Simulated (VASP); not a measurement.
Hf3MoSeS (an interface model), 6 atoms in the cell. The cell holds layers of an interface, 6 atoms: a = 3.181 Å, b = 3.181 Å, c = 24.828 Å, α = 90.00°, β = 90.00°, γ = 120.00°. 

```yaml
Program: VASP 6.6.1
Task: single point
Functional: LDA
Potentials_or_basis: VASP PAW LDA potentials, release 64 (Hf_pv, S, Mo_sv, Se)
Cutoff: 400 eV
k_mesh: 8 × 8 × 1
Occupations: methfessel-paxton, width 0.1 eV
Spin: no spin polarisation
Dipole_correction: yes
Further_INCAR_settings: ALGO = Normal; EDIFF = 1e-06; NBANDS = 37; NELMDL = -8
```

Potentials or basis: VASP PAW LDA potentials, release 64 (Hf_pv, S, Mo_sv, Se).

Command:

```sh
$ cat potpaw_LDA.64/Hf_pv/POTCAR potpaw_LDA.64/S/POTCAR potpaw_LDA.64/Mo_sv/POTCAR potpaw_LDA.64/Se/POTCAR > POTCAR
$ mpirun -np 1 vasp_std > vasp.out
```

Hardware: 1 thread of Intel(R) Xeon(R) Processor (Emerald Rapids), on a shared host.

How long does it take, and how much memory?

Wall time 6.8 min on 1 thread of Intel(R) Xeon(R) Processor (Emerald Rapids) (shared host), peak memory 0.27 GiB. Counts: scf iterations 91, k points 10.
